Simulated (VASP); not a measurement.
# Ga17N15 (a cell with a defect) in VASP: relaxation of the atoms with PBE

Aim: the relaxation of the atoms of Ga17N15 (a cell with a defect) with PBE.

Program: VASP 6.6.1. These are calculated values, not measurements. Logs are shortened: lines on timing, memory, paths and dates and some standing lists are left out, and cuts for length are marked.

## (1) The cell of the first run

The cell holds a defect, 32 atoms: a = 7.878 Å, b = 7.878 Å, c = 7.878 Å, α = 109.47°, β = 109.47°, γ = 109.47°.

## (2) Relaxation of the atoms, PBE

Input file INCAR:

```
PREC     = Accurate       # precision mode
ENCUT    = 520            # plane-wave cutoff, eV
EDIFF    = 1E-6           # SCF threshold, eV
ISMEAR   = 0              # smearing method
SIGMA    = 0.01           # smearing width, eV
LREAL    = Auto         
LASPH    = T              # aspherical terms in the spheres
NELM     = 80             # most SCF steps
ALGO     = Normal         # electronic algorithm
ISIF     = 2              # what is computed and relaxed
LWAVE    = F              # write WAVECAR
LCHARG   = F              # write CHGCAR
GGA      = PE             # functional
IBRION   = 2              # ionic algorithm
NSW      = 65             # ionic steps
EDIFFG   = -0.025         # ionic threshold
NELECT   = 298.0        
KPAR     = 2
```

Input file KPOINTS:

```
Automatic mesh
0
Gamma
  2 2 2
  0.5 0.5 0.5
```

Input file POSCAR:

```
Ga17N15
1.0
    4.5484769875      4.5484769875      4.5484769875
   -4.5484769875      4.5484769875     -4.5484769875
   -4.5484769875     -4.5484769875      4.5484769875
Ga N
17 15
Direct
    0.4671379332      0.7171379332      0.7171379332
    0.4982118852      0.5066329507      0.0000000000
    0.7500000000      0.5066329507      0.7482118852
    0.5084210655      0.2517881148      0.2517881148
    0.7500000000      0.2828620668      0.0000000000
    0.0017881148      0.2517881148      0.7584210655
    0.4982118852      0.0000000000      0.5066329507
    0.7500000000      0.0000000000      0.2828620668
    0.0328620668      0.0000000000      0.0000000000
    0.2566329507      0.0000000000      0.7482118852
    0.7500000000      0.7482118852      0.5066329507
    0.0017881148      0.7584210655      0.2517881148
    0.2566329507      0.7482118852      0.0000000000
   -0.0084210655      0.4933670493      0.4933670493
    0.2433670493      0.4933670493      0.2415789345
    0.2433670493      0.2415789345      0.4933670493
    0.7500000000      0.0000000000      0.0000000000
    0.7500000000      0.7428026436      0.2586257265
    0.0086257265      0.7428026436      0.0000000000
    0.7500000000      0.5000000000      0.5000000000
    0.0071973564      0.5158230829      0.2571973564
    0.2500000000      0.5000000000      0.0000000000
    0.7500000000      0.2586257265      0.7428026436
    0.0071973564      0.2571973564      0.5158230829
    0.2658230829      0.2571973564      0.2571973564
    0.4928026436      0.2586257265      0.0000000000
    0.0086257265      0.0000000000      0.7428026436
    0.2500000000      0.0000000000      0.5000000000
    0.4928026436      0.0000000000      0.2586257265
    0.2341769171      0.7413742735      0.7413742735
    0.4913742735      0.7413742735      0.4841769171
    0.4913742735      0.4841769171      0.7413742735
```

Potentials or basis: VASP PAW PBE potentials, release 64 (Ga_d, N).

Launch:

```bash
cat potpaw_PBE.64/Ga_d/POTCAR potpaw_PBE.64/N/POTCAR > POTCAR
mpirun -np 4 vasp_std > vasp.out
```

OUTCAR:

```text
PREC = Accurate
   ENCUT = 520
   EDIFF = 1E-6
   ISMEAR = 0
   LREAL = Auto
   LASPH = T
   NELM = 80
   ISIF = 2
   GGA = PE
   IBRION = 2
   NSW = 65
   EDIFFG = -0.025
   NELECT = 298.0

 ion  position               nearest neighbor table
   1  0.467  0.717  0.717-  30 1.97  32 1.97  31 1.97  17 2.23
   2  0.498  0.507  0.000-  22 1.94  26 1.94  18 1.97  32 1.97
   3  0.750  0.507  0.748-  20 1.94  23 1.94  19 1.97  32 1.97
   4  0.508  0.252  0.252-  20 1.94  25 1.94  26 1.97  29 1.97
   5  0.750  0.283  0.000-  21 1.97  23 1.97  26 1.97  17 2.23
   6  0.002  0.252  0.758-  22 1.94  24 1.94  23 1.97  27 1.97
[... 24 lines left out ...]
  31  0.491  0.741  0.484-  15 1.94  11 1.97   7 1.97   1 1.97
  32  0.491  0.484  0.741-  16 1.94   3 1.97   2 1.97   1 1.97

  LATTYP: Found a body centered cubic cell.
 ALAT       =     9.0969539750

  Lattice vectors:

 A1 = (   4.5484769875,   4.5484769875,   4.5484769875)
 A2 = (  -4.5484769875,   4.5484769875,  -4.5484769875)
 A3 = (  -4.5484769875,  -4.5484769875,   4.5484769875)

Analysis of symmetry for initial positions (statically):
=====================================================================
 Subroutine PRICEL returns:
 Original cell was already a primitive cell.

 Routine SETGRP: Setting up the symmetry group for a
 body centered cubic supercell.

 Subroutine GETGRP returns: Found 24 space group operations
 (whereof  6 operations were pure point group operations)
 out of a pool of 48 trial point group operations.

The static configuration has the point symmetry C_3v.
 The point group associated with its full space group is T_d .

Analysis of symmetry for dynamics (positions and initial velocities):
=====================================================================
 Subroutine PRICEL returns:
 Original cell was already a primitive cell.

 Routine SETGRP: Setting up the symmetry group for a
 body centered cubic supercell.

 Subroutine GETGRP returns: Found 24 space group operations
 (whereof  6 operations were pure point group operations)
 out of a pool of 48 trial point group operations.

The dynamic configuration has the point symmetry C_3v.
 The point group associated with its full space group is T_d .

 Subroutine INISYM returns: Found 24 space group operations
 (whereof  6 operations are pure point group operations),
 and found     1 'primitive' translations

----------------------------------------------------------------------------------------

                                     Primitive cell

  volume of cell :     376.4073

  direct lattice vectors                    reciprocal lattice vectors
     4.548476987  4.548476987  4.548476987     0.000000000  0.109926906  0.109926906
    -4.548476987  4.548476987 -4.548476987    -0.109926906  0.109926906  0.000000000
    -4.548476987 -4.548476987  4.548476987    -0.109926906  0.000000000  0.109926906

  length of vectors
     7.878193239  7.878193239  7.878193239     0.155460121  0.155460121  0.155460121

  position of ions in fractional coordinates (direct lattice)
     0.467137933  0.717137933  0.717137933
     0.498211885  0.506632951  0.000000000
     0.750000000  0.506632951  0.748211885
     0.508421066  0.251788115  0.251788115
     0.750000000  0.282862067  0.000000000
     0.001788115  0.251788115  0.758421066
[... 24 lines left out ...]
     0.491374273  0.741374273  0.484176917
     0.491374273  0.484176917  0.741374273

  ion indices of the primitive-cell ions
   primitive index   ion index
                 1           1
                 2           2
                 3           3
                 4           4
                 5           5
                 6           6
[... 24 lines left out ...]
                31          31
                32          32

----------------------------------------------------------------------------------------

 KPOINTS: Automatic mesh

Automatic generation of k-mesh.
 Grid dimensions read from file:
 generate k-points for:    2    2    2

 Generating k-lattice:

  Cartesian coordinates                     Fractional coordinates (reciprocal lattice)
     0.000000000  0.054963453  0.054963453     0.500000000  0.000000000  0.000000000
    -0.054963453  0.054963453  0.000000000     0.000000000  0.500000000  0.000000000
    -0.054963453  0.000000000  0.054963453     0.000000000  0.000000000  0.500000000

  Length of vectors
     0.077730060  0.077730060  0.077730060

  Shift w.r.t. Gamma in fractional coordinates (k-lattice)
     0.500000000  0.500000000  0.500000000

 Subroutine IBZKPT returns following result:
 ===========================================

 Found      2 irreducible k-points:

 Following reciprocal coordinates:
            Coordinates               Weight
  0.250000  0.250000  0.250000      2.000000
 -0.250000  0.250000  0.250000      6.000000
   k-points           NKPTS =      2   k-points in BZ     NKDIM =      2   number of bands    NBANDS=    178
   number of dos      NEDOS =    301   number of ions     NIONS =     32
   total plane-waves  NPLWV = 216000
   dimension x,y,z NGX =    60 NGY =   60 NGZ =   60
   dimension x,y,z NGXF=   120 NGYF=  120 NGZF=  120
   ions per type =              17  15
   NGX,Y,Z   is equivalent  to a cutoff of  12.66, 12.66, 12.66 a.u.
   NGXF,Y,Z  is equivalent  to a cutoff of  25.32, 25.32, 25.32 a.u.
 SYSTEM =  unknown system
   PREC   = accura    normal or accurate (medium, high low for compatibility)
   ISTART =      0    job   : 0-new  1-cont  2-samecut
   ICHARG =      2    charge: 1-file 2-atom 10-const
   ISPIN  =      1    spin polarized calculation?
   LNONCOLLINEAR =      F non collinear calculations
   LSORBIT =      F    spin-orbit coupling
   LASPH  =      T    aspherical Exc in radial PAW
   ENCUT  =  520.0 eV  38.22 Ry    6.18 a.u.  14.65 14.65 14.65*2*pi/ulx,y,z
   NELM   =     80;   NELMIN=  2; NELMDL= -5     # of ELM steps
   EDIFF  = 0.1E-05   stopping-criterion for ELM
   LREAL  =      T    real-space projection
   EDIFFG = -.3E-01   stopping-criterion for IOM
   NSW    =     65    number of steps for IOM
   IBRION =      2    ionic relax: 0-MD 1-quasi-New 2-CG
   NFREE  =      1    steps in history (QN), initial steepest desc. (CG)
   ISIF   =      2    stress and relaxation
   ISYM   =      2    0-nonsym 1-usesym 2-fastsym
   POTIM  = 0.5000    time-step for ionic-motion
   TEBEG  =    0.0;   TEEND  =   0.0 temperature during run
   PSTRESS=    0.0 pullay stress
   NELECT =     298.0000    total number of electrons
   NUPDOWN=      -1.0000    fix difference up-down
   EMIN   =  10.00;   EMAX   =-10.00  energy-range for DOS
   EFERMI =   0.00;   METHOD = LEGACY
   ISMEAR =     0;   SIGMA  =   0.01  broadening in eV -4-tet -1-fermi 0-gaus
   EFERMI_NEDOS =   21; number of points for ismear=-14 and -15
   IALGO  =     38    algorithm
   IMIX   =      4    mixing-type and parameters
     AMIX     =   0.40;   BMIX     =  1.00
     AMIX_MAG =   1.60;   BMIX_MAG =  1.00
  volume/ion in A,a.u.               =      11.76        79.38
  Fermi-wavevector in a.u.,A,eV,Ry     =   1.514471  2.861935 31.206621  2.293622
  Thomas-Fermi vector in A             =   2.624124
   LORBIT       =      0    0 simple, 1 ext, 2 COOP (PROOUT), +10 PAW based schemes
   GGA     = PE    functional components
   LHFCALC =     F    Hartree Fock is set to
   AEXX    =    0.0000 exact exchange contribution
   IVDW    =     0    specifies the selected vdW correction
   LEPSILON=     F    determine dielectric tensor
   LRPA    =     F    only Hartree local field effects (RPA)
 conjugate gradient relaxation of ions
 non-spin polarized calculation
 Gauss-broadening in eV      SIGMA  =   0.01
  energy-cutoff  :      520.00
  volume of cell :      376.41
 maximum number of plane-waves:     10168
 NGX is ok and might be reduce to    60

--------------------------------------- Ionic step        1  -------------------------------------------

 number of electron     298.0000220 magnetization

 Free energy of the ion-electron system (eV)
  ---------------------------------------------------
  ext. energy  EPLUGINS =         0.00000000
  ---------------------------------------------------
  free energy    TOTEN  =      -168.59890292 eV

  energy without entropy =     -168.59890292  energy(sigma->0) =     -168.59890292

------------------------ aborting loop because EDIFF is reached ----------------------------------------

  FORCE on cell =-STRESS in cart. coord.  units (eV):
  Direction    XX          YY          ZZ          XY          YZ          ZX
  --------------------------------------------------------------------------------------
  -------------------------------------------------------------------------------------
  Total       45.0827653     45.0827653     45.0827653      0.0000000      0.0000000     -0.0000000
  in kB      191.8947673    191.8947673    191.8947673      0.0000000      0.0000000     -0.0000000
  external PRESSURE =     191.8947673 kB  Pullay stress =       0.0000000 kB
[... 183 lines left out ...]
  energy  without entropy=     -168.7100548554  energy(sigma->0) =     -168.71005486

--------------------------------------- Ionic step        4  -------------------------------------------

 number of electron     298.0000197 magnetization

 Free energy of the ion-electron system (eV)
  ---------------------------------------------------
  ext. energy  EPLUGINS =         0.00000000
  ---------------------------------------------------
  free energy    TOTEN  =      -168.71105065 eV

  energy without entropy =     -168.71105065  energy(sigma->0) =     -168.71105065

 E-fermi :   6.8846     XC(G=0): -11.7340

 val. band max:        6.8291046945   @ k =   0.2500   0.2500   0.2500
 cond. band min:       8.3244377014   @ k =  -0.2500   0.2500   0.2500
 fundamental gap:      1.4953330070
 Fermi energy:         6.8846188375

 k-point     1 :       0.2500    0.2500    0.2500
  band No.  band energies     occupation
      1     -10.2749      2.00000
      2     -10.2749      2.00000
      3     -10.2749      2.00000
      4     -10.0220      2.00000
      5      -9.8698      2.00000
      6      -9.8698      2.00000
[... 153 lines left out ...]
    160      10.5778      0.00000
    161      10.5778      0.00000

 k-point     2 :      -0.2500    0.2500    0.2500
  band No.  band energies     occupation
      1     -10.5169      2.00000
      2     -10.1352      2.00000
      3     -10.0879      2.00000
      4      -9.9367      2.00000
      5      -9.9367      2.00000
      6      -9.8932      2.00000
[... 153 lines left out ...]
    160      10.6858      0.00000
    161      11.3092      0.00000
 [bands above 161 left out]

------------------------ aborting loop because EDIFF is reached ----------------------------------------

  FORCE on cell =-STRESS in cart. coord.  units (eV):
  Direction    XX          YY          ZZ          XY          YZ          ZX
  --------------------------------------------------------------------------------------
  -------------------------------------------------------------------------------------
  Total       45.0667392     45.0667392     45.0667392      0.0000000     -0.0000000     -0.0000000
  in kB      191.8265522    191.8265522    191.8265522      0.0000000     -0.0000000     -0.0000000
  external PRESSURE =     191.8265522 kB  Pullay stress =       0.0000000 kB
[... 47 lines left out ...]
  FREE ENERGIE OF THE ION-ELECTRON SYSTEM (eV)
  ---------------------------------------------------
  free  energy   TOTEN  =      -168.7110506477 eV

  energy  without entropy=     -168.7110506477  energy(sigma->0) =     -168.71105065

 reached required accuracy - stopping structural energy minimisation
```

Wall time 6.3 min (4 MPI ranks of Intel Xeon Platinum 8259CL at 2.50GHz (Skylake/Cascade Lake), shared host); peak memory 0.38 GiB.

Results:

- Free energy: -168.7111 eV
- Energy gained by relaxing: 3.5 meV/atom
- Ionic steps: 4
- Largest force after relaxing: 0.019 eV/Å

Forces on the atoms (eV/Å):
```
Ga   0.007 -0.007 -0.007
Ga  -0.006  0.003 -0.006
Ga  -0.003  0.006 -0.006
Ga   0.003  0.006  0.006
Ga  -0.007  0.007 -0.007
Ga  -0.006 -0.003  0.006
Ga  -0.006 -0.006  0.003
Ga  -0.007 -0.007  0.007
Ga   0.007  0.007  0.007
Ga   0.006  0.006  0.003
Ga  -0.003 -0.006  0.006
Ga  -0.006  0.006 -0.003
Ga   0.006  0.003  0.006
Ga   0.003 -0.006 -0.006
Ga   0.006 -0.003 -0.006
Ga   0.006 -0.006 -0.003
Ga   0.000  0.000  0.000
N   -0.018 -0.006  0.006
N    0.006  0.018  0.006
N    0.000  0.000  0.000
N   -0.006  0.006 -0.018
N    0.000  0.000  0.000
N   -0.018  0.006 -0.006
N   -0.006 -0.018  0.006
N    0.018  0.006  0.006
N   -0.006  0.018 -0.006
N    0.006  0.006  0.018
N    0.000  0.000  0.000
N   -0.006 -0.006  0.018
N    0.018 -0.006 -0.006
N    0.006 -0.018 -0.006
N    0.006 -0.006 -0.018
```

Step by step:
| step | energy change (eV) | largest force (eV/Å) | pressure (GPa) |
| --- | --- | --- | --- |
| 1 | 0.0000 | 0.9549 | 19.19 |
| 2 | -0.0983 | 0.3447 | 19.27 |
| 3 | -0.1112 | 0.0578 | 19.23 |
| 4 | -0.1121 | 0.0194 | 19.18 |

Final structure:
```
Ga N
1.0
     4.54848    4.54848    4.54848
    -4.54848    4.54848   -4.54848
    -4.54848   -4.54848    4.54848
Ga N
17 15
Direct
  0.47154 0.72154 0.72154
  0.49861 0.50718 0.00000
  0.75000 0.50718 0.74861
  0.50857 0.25139 0.25139
  0.75000 0.27846 0.00000
  0.00139 0.25139 0.75857
  0.49861 0.00000 0.50718
  0.75000 0.00000 0.27846
  0.02846 0.00000 0.00000
  0.25718 0.00000 0.74861
  0.75000 0.74861 0.50718
  0.00139 0.75857 0.25139
  0.25718 0.74861 0.00000
  0.99143 0.49282 0.49282
  0.24282 0.49282 0.24143
  0.24282 0.24143 0.49282
  0.75000 0.00000 0.00000
  0.75000 0.74150 0.25983
  0.00983 0.74150 0.00000
  0.75000 0.50000 0.50000
  0.00850 0.51833 0.25850
  0.25000 0.50000 0.00000
  0.75000 0.25983 0.74150
  0.00850 0.25850 0.51833
  0.26833 0.25850 0.25850
  0.49150 0.25983 0.00000
  0.00983 0.00000 0.74150
  0.25000 0.00000 0.50000
  0.49150 0.00000 0.25983
  0.23167 0.74017 0.74017
  0.49017 0.74017 0.48167
  0.49017 0.48167 0.74017
```

Caveat: the cell carries a net charge on a neutralising background, which shifts energy and pressure; the cell is charged against a uniform background, so pressure and absolute levels hang on convention.
